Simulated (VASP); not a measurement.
# TaN (Pm-3m) in VASP: further runs

Runs on TaN. Level: LDA+U. Tasks: single point.

All numbers are computed with VASP 6.6.1; they aren't measurements. Logs are shortened: lines on timing, memory, paths and dates and some standing lists are left out, and cuts for length are marked.

## Step 1: The cell of the first run

The structure is cubic, space group Pm-3m (No. 221). The conventional cell has a = 2.732 Å, b = 2.732 Å, c = 2.732 Å, α = 90.00°, β = 90.00°, γ = 90.00°. Within 3.1 Å of Ta (site symmetry m-3m) lie 8 N at 2.37 Å and 6 Ta at 2.73 Å. Within 3.1 Å of N (site symmetry m-3m) lie 8 Ta at 2.37 Å and 6 N at 2.73 Å.

## Step 2: Single point, LDA+U, collinear spin

File INCAR:

```
PREC = Accurate
ENCUT = 600
EDIFF = 1E-6
ISMEAR = 0
SIGMA = 0.05
LREAL = F
LASPH = T
NELM = 200
ALGO = Normal
ISIF = 2
LWAVE = F
LCHARG = F
ISPIN = 2
MAGMOM = 1.13 0.05
LORBIT = 11
NUPDOWN = 1.8
LMAXMIX = 4
LDAU = T
LDAUTYPE = 2
LDAUL = 2 -1
LDAUU = 3 0
LDAUJ = 0 0
LDAUPRINT = 1
GGA = CA
NBANDS = 19
GGA_COMPAT = F
```

File KPOINTS:

```
regular mesh
0
Gamma
  7 7 7
```

File POSCAR:

```
TaN
1.0
    2.7323076900      0.0000000000      0.0000000000
    0.0000000000      2.7323076900      0.0000000000
    0.0000000000      0.0000000000      2.7323076900
Ta N
1 1
Direct
    0.0000000000      0.0000000000      0.0000000000
    0.5000000000      0.5000000000      0.5000000000
```

Potentials or basis: VASP PAW LDA potentials, release 64 (Ta_pv, N).

Command:

```
$ cat potpaw_LDA.64/Ta_pv/POTCAR potpaw_LDA.64/N/POTCAR > POTCAR
$ mpirun -np 1 vasp_std > vasp.out
```

OUTCAR:

```text
PREC = Accurate
   ENCUT = 600
   EDIFF = 1E-6
   ISMEAR = 0
   LREAL = F
   LASPH = T
   NELM = 200
   ISIF = 2
   ISPIN = 2
   LORBIT = 11
   NUPDOWN = 1.8
   GGA = CA

 ion  position               nearest neighbor table
   1  0.000  0.000  0.000-   2 2.37   2 2.37   2 2.37   2 2.37   2 2.37   2 2.37   2 2.37   2 2.37

   2  0.500  0.500  0.500-   1 2.37   1 2.37   1 2.37   1 2.37   1 2.37   1 2.37   1 2.37   1 2.37

  LATTYP: Found a simple cubic cell.
 ALAT       =     2.7323076900

  Lattice vectors:

 A1 = (   2.7323076900,   0.0000000000,   0.0000000000)
 A2 = (   0.0000000000,   2.7323076900,   0.0000000000)
 A3 = (   0.0000000000,   0.0000000000,   2.7323076900)

Analysis of symmetry for initial positions (statically):
=====================================================================
 Subroutine PRICEL returns:
 Original cell was already a primitive cell.

 Routine SETGRP: Setting up the symmetry group for a
 simple cubic supercell.

 Subroutine GETGRP returns: Found 48 space group operations
 (whereof 48 operations were pure point group operations)
 out of a pool of 48 trial point group operations.

The static configuration has the point symmetry O_h .

Analysis of symmetry for dynamics (positions and initial velocities):
=====================================================================
 Subroutine PRICEL returns:
 Original cell was already a primitive cell.

 Routine SETGRP: Setting up the symmetry group for a
 simple cubic supercell.

 Subroutine GETGRP returns: Found 48 space group operations
 (whereof 48 operations were pure point group operations)
 out of a pool of 48 trial point group operations.

The dynamic configuration has the point symmetry O_h .

Analysis of structural, dynamic, and magnetic symmetry:
=====================================================================
 Subroutine PRICEL returns:
 Original cell was already a primitive cell.

 Routine SETGRP: Setting up the symmetry group for a
 simple cubic supercell.

 Subroutine GETGRP returns: Found 48 space group operations
 (whereof 48 operations were pure point group operations)
 out of a pool of 48 trial point group operations.

The overall configuration has the point symmetry O_h .

 Subroutine INISYM returns: Found 48 space group operations
 (whereof 48 operations are pure point group operations),
 and found     1 'primitive' translations

----------------------------------------------------------------------------------------

                                     Primitive cell

  volume of cell :      20.3981

  direct lattice vectors                    reciprocal lattice vectors
     2.732307690  0.000000000  0.000000000     0.365990991  0.000000000  0.000000000
     0.000000000  2.732307690  0.000000000     0.000000000  0.365990991  0.000000000
     0.000000000  0.000000000  2.732307690     0.000000000  0.000000000  0.365990991

  length of vectors
     2.732307690  2.732307690  2.732307690     0.365990991  0.365990991  0.365990991

  position of ions in fractional coordinates (direct lattice)
     0.000000000  0.000000000  0.000000000
     0.500000000  0.500000000  0.500000000

  ion indices of the primitive-cell ions
   primitive index   ion index
                 1           1
                 2           2

----------------------------------------------------------------------------------------

 KPOINTS: regular mesh

Automatic generation of k-mesh.
 Grid dimensions read from file:
 generate k-points for:    7    7    7

 Generating k-lattice:
[... 66 lines left out ...]
   TEBEG  =    0.0;   TEEND  =   0.0 temperature during run
   PSTRESS=    0.0 pullay stress
   NELECT =      16.0000    total number of electrons
   NUPDOWN=       1.8000    fix difference up-down
   EMIN   =  10.00;   EMAX   =-10.00  energy-range for DOS
   EFERMI =   0.00;   METHOD = LEGACY
   ISMEAR =     0;   SIGMA  =   0.05  broadening in eV -4-tet -1-fermi 0-gaus
   EFERMI_NEDOS =   21; number of points for ismear=-14 and -15
   IALGO  =     38    algorithm
   IMIX   =      4    mixing-type and parameters
     AMIX     =   0.40;   BMIX     =  1.00
     AMIX_MAG =   1.60;   BMIX_MAG =  1.00
  volume/ion in A,a.u.               =      10.20        68.83
  Fermi-wavevector in a.u.,A,eV,Ry     =   1.509797  2.853103 31.014303  2.279487
  Thomas-Fermi vector in A             =   2.620072
   LORBIT       =     11    0 simple, 1 ext, 2 COOP (PROOUT), +10 PAW based schemes
 LDA+U is selected, type is set to LDAUTYPE =  2
   angular momentum for each species LDAUL =     2   -1
   U (eV)           for each species LDAUU =   3.0  0.0
   J (eV)           for each species LDAUJ =   0.0  0.0
   GGA     = CA    functional components
   LHFCALC =     F    Hartree Fock is set to
   AEXX    =    0.0000 exact exchange contribution
   IVDW    =     0    specifies the selected vdW correction
   LEPSILON=     F    determine dielectric tensor
   LRPA    =     F    only Hartree local field effects (RPA)
 spin polarized calculation
 Gauss-broadening in eV      SIGMA  =   0.05
  energy-cutoff  :      600.00
  volume of cell :       20.40
 maximum number of plane-waves:       696
 NGX is ok and might be reduce to    24

atom =   1  type =  1  l = 2

 onsite density matrix

spin component  1

  0.2914  0.0000  0.0000  0.0000 -0.0000
  0.0000  0.2914  0.0000  0.0000  0.0000
  0.0000  0.0000  0.5330 -0.0000  0.0000
  0.0000  0.0000 -0.0000  0.2914  0.0000
 -0.0000  0.0000  0.0000  0.0000  0.5330

spin component  2

  0.1394 -0.0000  0.0000  0.0000  0.0000
 -0.0000  0.1394  0.0000 -0.0000  0.0000
  0.0000  0.0000  0.0904 -0.0000  0.0000
  0.0000 -0.0000 -0.0000  0.1394  0.0000
  0.0000  0.0000  0.0000  0.0000  0.0904

 occupancies and eigenvectors

  o =  0.0904  v =  0.0000  0.0000  0.0000  0.0000  0.0000  0.0000  0.0000  0.0498 -0.0000  0.9988      0.0000  0.0000  0.0000  0.0000  0.0000  0.0000  0.0000  0.0000  0.0000  0.0000
  o =  0.0904  v =  0.0000  0.0000  0.0000  0.0000  0.0000  0.0000  0.0000 -0.9988  0.0000  0.0498      0.0000  0.0000  0.0000  0.0000  0.0000  0.0000  0.0000  0.0000  0.0000  0.0000
  o =  0.1394  v =  0.0000  0.0000  0.0000  0.0000  0.0000  0.0000  0.7038  0.0000  0.7104  0.0000      0.0000  0.0000  0.0000  0.0000  0.0000  0.0000  0.0000  0.0000  0.0000  0.0000
  o =  0.1394  v =  0.0000  0.0000  0.0000  0.0000  0.0000  0.0000  0.7104  0.0000 -0.7038 -0.0000      0.0000  0.0000  0.0000  0.0000  0.0000  0.0000  0.0000  0.0000  0.0000  0.0000
  o =  0.1394  v =  0.0000  0.0000  0.0000  0.0000  0.0000  1.0000  0.0000  0.0000  0.0000  0.0000      0.0000  0.0000  0.0000  0.0000  0.0000  0.0000  0.0000  0.0000  0.0000  0.0000
  o =  0.2914  v =  1.0000  0.0000  0.0000  0.0000  0.0000  0.0000  0.0000  0.0000  0.0000  0.0000      0.0000  0.0000  0.0000  0.0000  0.0000  0.0000  0.0000  0.0000  0.0000  0.0000
  o =  0.2914  v =  0.0000  0.9539  0.0000  0.3002 -0.0000  0.0000  0.0000  0.0000  0.0000  0.0000      0.0000  0.0000  0.0000  0.0000  0.0000  0.0000  0.0000  0.0000  0.0000  0.0000
  o =  0.2914  v =  0.0000  0.3002  0.0000 -0.9539  0.0000  0.0000  0.0000  0.0000  0.0000  0.0000      0.0000  0.0000  0.0000  0.0000  0.0000  0.0000  0.0000  0.0000  0.0000  0.0000
  o =  0.5330  v =  0.0000 -0.0000  0.9977 -0.0000 -0.0680  0.0000  0.0000  0.0000  0.0000  0.0000      0.0000  0.0000  0.0000  0.0000  0.0000  0.0000  0.0000  0.0000  0.0000  0.0000
  o =  0.5330  v =  0.0000  0.0000  0.0680  0.0000  0.9977  0.0000  0.0000  0.0000  0.0000  0.0000      0.0000  0.0000  0.0000  0.0000  0.0000  0.0000  0.0000  0.0000  0.0000  0.0000

 number of electron      16.0000000 magnetization       1.8002020

 Free energy of the ion-electron system (eV)
  ---------------------------------------------------
  ext. energy  EPLUGINS =         0.00000000
  ---------------------------------------------------
  free energy    TOTEN  =       -18.25490161 eV

  energy without entropy =      -18.25296345  energy(sigma->0) =      -18.25393253

 E-fermi :   7.3882     XC(G=0): -13.9270

 val. band max:       10.7738945374   @ k =   0.4286   0.2857   0.1429
 cond. band min:       7.4145587020   @ k =   0.4286   0.4286   0.0000
 fundamental gap:     -3.3593358354
 Fermi energy:        10.8950550265

 spin component 1

 k-point     1 :       0.0000    0.0000    0.0000
  band No.  band energies     occupation
      1     -26.0237      1.00000
      2     -26.0237      1.00000
      3     -26.0237      1.00000
      4      -8.8165      1.00000
      5       3.7145      1.00000
      6       3.7145      1.00000
[... 416 lines left out ...]
      5       0.5554      1.00000
      6       0.5554      1.00000
[... 11 lines left out ...]
     18      34.0580      0.00000
     19      34.0580      0.00000
 Fermi energy:         7.3882371392

 spin component 2

 k-point     1 :       0.0000    0.0000    0.0000
  band No.  band energies     occupation
      1     -25.2851      1.00000
      2     -25.2851      1.00000
      3     -25.2851      1.00000
      4      -8.4747      1.00000
      5       5.9610      1.00000
      6       5.9610      1.00000
[... 417 lines left out ...]
      6       1.1909      1.00000
[... 11 lines left out ...]
     18      34.6405      0.00000
     19      34.6405      0.00000

------------------------ aborting loop because EDIFF is reached ----------------------------------------

  FORCE on cell =-STRESS in cart. coord.  units (eV):
  Direction    XX          YY          ZZ          XY          YZ          ZX
  --------------------------------------------------------------------------------------
  -------------------------------------------------------------------------------------
  Total        3.1875731      3.1875731      3.1875731      0.0000000     -0.0000000     -0.0000000
  in kB      250.3697890    250.3697890    250.3697890      0.0000000     -0.0000000     -0.0000000
  external PRESSURE =     250.3697890 kB  Pullay stress =       0.0000000 kB

 VOLUME and BASIS-vectors are now :
 -----------------------------------------------------------------------------
  energy-cutoff  :      600.00
  volume of cell :       20.40
      direct lattice vectors                 reciprocal lattice vectors
     2.732307690  0.000000000  0.000000000     0.365990991  0.000000000  0.000000000
     0.000000000  2.732307690  0.000000000     0.000000000  0.365990991  0.000000000
     0.000000000  0.000000000  2.732307690     0.000000000  0.000000000  0.365990991

 POSITION                                       TOTAL-FORCE (eV/Angst)
 -----------------------------------------------------------------------------------
      0.00000      0.00000      0.00000         0.000000      0.000000      0.000000
      1.36615      1.36615      1.36615         0.000000      0.000000      0.000000
 -----------------------------------------------------------------------------------
    total drift:                                0.000000      0.000000     -0.000000

  FREE ENERGIE OF THE ION-ELECTRON SYSTEM (eV)
  ---------------------------------------------------
  free  energy   TOTEN  =       -18.2549016077 eV

  energy  without entropy=      -18.2529634507  energy(sigma->0) =      -18.25393253

 total charge

# of ion       s       p       d       tot
------------------------------------------
    1        0.311   6.207   2.493   9.011
    2        1.236   2.424   0.000   3.660
--------------------------------------------------
tot          1.547   8.631   2.493  12.670

 magnetization (x)

# of ion       s       p       d       tot
------------------------------------------
    1        0.048   0.057   1.322   1.428
    2        0.022   0.008   0.000   0.029
--------------------------------------------------
tot          0.070   0.065   1.322   1.458
```

Wall time 7.4 s (1 thread of Intel Xeon 8481C, shared host); peak memory 0.15 GiB.

What came out:

```
Free energy                                           : -18.2549 eV
Pressure                                              : 25.0 GPa
Net moment                                            : 1.80 μB per cell
Site moments                                          : Ta +1.43; N +0.03 μB
Valence electrons inside the program's atomic spheres : Ta 9.01; N 3.66
```

Eigenvalues of the final occupation matrices:
| site | spin | trace | eigenvalues |
| --- | --- | --- | --- |
| site 1 d | 1 | 1.94 | 0.29 0.29 0.29 0.53 0.53 |
| site 1 d | 2 | 0.60 | 0.09 0.09 0.14 0.14 0.14 |

Caveat: the cell stands under pressure; spin-orbit coupling is left out, which moves the levels of the heavy elements; the total moment is fixed, so each spin has its own Fermi level and the state may be an excited one.

[end of part 1 of 2]
